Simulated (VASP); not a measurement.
A run of VASP 6.6.1:

The input POSCAR:

```
I
1.0
   -1.6174560000      1.6174560000      4.2648080000
    1.6174560000     -1.6174560000      4.2648080000
    1.6174560000      1.6174560000     -4.2648080000
I
1
Direct
    0.0000000000      0.0000000000      0.0000000000
```

Contents of INCAR.step1:

```
SYSTEM = I
  ALGO = Normal
  EDIFF = 1E-4
  ENCUT = 520
  GGA = PE
  ISMEAR = -1
  LASPH = .True.
  LCHARG = .False.
  LREAL = .False.
  LWAVE = .True.
  NBANDS = 10
  NELM = 60
  PREC = Accurate
  SIGMA = 0.08
```

File INCAR.step2:

```
SYSTEM = I
  ALGO = Normal
  EDIFF = 1E-8
  ENCUT = 520
  ISIF = 2
  ISMEAR = -1
  ISTART = 1
  LASPH = .True.
  LCHARG = .False.
  LEFG = .True.
  LMIXTAU = .True.
  LREAL = .False.
  LWAVE = .False.
  METAGGA = R2SCAN
  NBANDS = 10
  NELM = 60
  PREC = Accurate
  SIGMA = 0.08
```

KPOINTS

```
k-points
0
Gamma
  18 18 18
  0 0 0
```

Potentials or basis: VASP PAW PBE potentials, release 64 (I).

The run is started by

```console
$ cat potpaw_PBE.64/I/POTCAR > POTCAR
$ cp INCAR.step1 INCAR
$ mpirun -np 1 vasp_std > vasp.out
$ cp INCAR.step2 INCAR
$ mpirun -np 1 vasp_std > vasp.out
```

Hardware: 1 thread of Intel(R) Xeon(R) 6975P-C (Granite Rapids), on a shared host.

**Question.** How long does it take, and how much memory?

**Answer.** It took 9 min on 1 thread of Intel(R) Xeon(R) 6975P-C (Granite Rapids), on a shared host, peak memory 0.36 GiB. Counts: k points 480.
